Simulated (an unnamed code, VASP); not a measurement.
## Two plane-wave programs on Ir

```
CELL_PARAMETERS angstrom
14.00000 0.00000 0.00000
0.00000 14.40000 0.00000
0.00000 0.00000 14.80000
ATOMIC_POSITIONS crystal
Ir 0.50000 0.50000 0.50000
```

Alike in both runs: task single point; functional LDA; k mesh 1 × 1 × 1; occupations fermi-dirac, width 0.01 eV; collinear spin.

|  | VASP | unnamed code |
| --- | --- | --- |
| version | VASP 6.6.1 | unnamed code |
| potentials or method | VASP PAW LDA potentials, release 64 (Ir), cutoff 400 eV | plane waves (420 eV) with PAW, scalar-relativistic |
| valence electrons in the cell | 9 | 17 |

|  | VASP | unnamed code | unnamed code less VASP |
| --- | --- | --- | --- |
| net moment per atom (μB) | 3.00 | 3.00 | -0.001 |
| size of the moment on the site where the two differ most (μB) | 2.44 | 3.00 | +0.561 |

LDA's correlation is that of Perdew and Zunger in VASP and of Perdew and Wang (1992) in the unnamed code. Site moments also hang on the region over which each program counts them. VASP's potentials hold 9 valence electrons a cell and the unnamed code's 17, so a difference there can come from the potentials and not from the codes. The unnamed code's warnings: given moment on shells.

Neither program's run includes spin-orbit coupling.
